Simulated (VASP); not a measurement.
Write the native input for VASP 6.6.1 that does the following.

```yaml
Task: single point
Functional: LDA
Potentials_or_basis: VASP PAW LDA potentials, release 64 (Hg, Te)
Cutoff: 400 eV
k_mesh: 12 × 12 × 12
Occupations: gaussian, width 0.1 eV
Spin: no spin polarisation
Dipole_correction: no
k_mesh_for_the_DOS: 18 × 18 × 18
Occupations_for_the_DOS: tetrahedron
Further_INCAR_settings: ALGO = Normal; EDIFF = 1e-06; NBANDS = 16
```

HgTe:

```xyz
2
Lattice="0.0000 3.2176 3.2176 3.2176 0.0000 3.2176 3.2176 3.2176 0.0000" Properties=species:S:1:pos:R:3 pbc="T T T"
Hg    0.0000    0.0000    0.0000
Te    1.6088    1.6088    1.6088
```

One way to write it, as run:

POSCAR

```
HgTe
1.0
    0.0000000000      3.2176058754      3.2176058754
    3.2176058754      0.0000000000      3.2176058754
    3.2176058754      3.2176058754      0.0000000000
Hg Te
1 1
Direct
    0.0000000000      0.0000000000      0.0000000000
    0.2500000000      0.2500000000      0.2500000000
```

INCAR.step1

```
PREC = Accurate
ENCUT = 400
EDIFF = 1E-6
ISMEAR = 0
SIGMA = 0.1
LREAL = False
LASPH = True
NELM = 120
ALGO = Normal
ISIF = 2
LWAVE = False
LCHARG = True
NBANDS = 16
GGA_COMPAT = False
NEDOS = 2001
LORBIT = 11
```

KPOINTS.step1

```
regular mesh
0
Gamma
  12 12 12
```

INCAR.step2

```
PREC = Accurate
ENCUT = 400
EDIFF = 1E-6
ISMEAR = -5
SIGMA = 0.1
LREAL = False
LASPH = True
NELM = 120
ALGO = Normal
ISIF = 2
LWAVE = False
LCHARG = False
LORBIT = 10
NBANDS = 16
NEDOS = 2001
ICHARG = 11
GGA_COMPAT = False
```

KPOINTS.step2

```
regular mesh
0
Gamma
  18 18 18
```

Potentials or basis: VASP PAW LDA potentials, release 64 (Hg, Te).

Run with:

```sh
$ cat potpaw_LDA.64/Hg/POTCAR potpaw_LDA.64/Te/POTCAR > POTCAR
$ cp INCAR.step1 INCAR
$ cp KPOINTS.step1 KPOINTS
$ mpirun -np 1 vasp_std > vasp.out
$ cp INCAR.step2 INCAR
$ cp KPOINTS.step2 KPOINTS
$ mpirun -np 1 vasp_std > vasp.out
```

It gave:

The valence electrons inside the program's atomic spheres are Hg 10.54; Te 3.39.

It took 4.8 min on 1 thread of Intel Xeon 8481C, with other jobs on the host, peak memory 0.26 GiB.
